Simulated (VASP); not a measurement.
Crystal: HfO2.

```
Hf O
1.0
     3.61685    0.00000    0.00000
     1.80843    3.13228    0.00000
     1.80843    1.04409    2.95315
Hf O
1 2
Direct
  0.00000 0.00000 0.00000
  0.25000 0.25000 0.25000
  0.75000 0.75000 0.75000
```

| Property | Result |
| --- | --- |
| Program | VASP 6.6.1 |
| Task | relaxation of cell and atoms |
| Functional | PBE |
| Potentials or basis | VASP PAW PBE potentials, release 64 (Hf_pv, O) |
| Cutoff | 600 eV |
| k mesh | 7 × 7 × 7 |
| Occupations | gaussian, width 0.05 eV |
| Spin | no spin polarisation |

At the start: pressure -6.2 GPa; volume 11.15 Å³/atom.

Task: How do energy, volume and symmetry change on relaxing?

Result: Over 3 steps the energy falls by 5.7 meV/atom and the volume is 10.87 Å³/atom (-2.6 %); space group Fm-3m (No. 225, to 0.1 Å) before and after.

The path:
| step | energy change (eV) | largest force (eV/Å) | pressure (GPa) | volume (Å³) |
| --- | --- | --- | --- | --- |
| 1 | 0.0000 | 0.0000 | -6.23 | 33.46 |
| 2 | 0.0194 | 0.0000 | 10.18 | 31.40 |
| 3 | -0.0172 | 0.0000 | -0.06 | 32.60 |

Final structure:
```cif
data_structure
_symmetry_space_group_name_H-M 'P 1'
_symmetry_Int_Tables_number 1
_cell_length_a 3.5857
_cell_length_b 3.5857
_cell_length_c 3.5857
_cell_angle_alpha 60.000
_cell_angle_beta 60.000
_cell_angle_gamma 60.000
_cell_volume 32.60
loop_
_atom_site_label
_atom_site_type_symbol
_atom_site_fract_x
_atom_site_fract_y
_atom_site_fract_z
_atom_site_occupancy
Hf1 Hf 0.00000 0.00000 0.00000 1
O1 O 0.25000 0.25000 0.25000 1
O2 O 0.75000 0.75000 0.75000 1
```

The PBE cell relaxation behind this (3 atoms in its input) took 66 s of wall time on one MPI rank of Intel Xeon 8481C. Launch command: `mpirun -np 1 vasp_std > vasp.out`. The host was shared, so the time is rough.
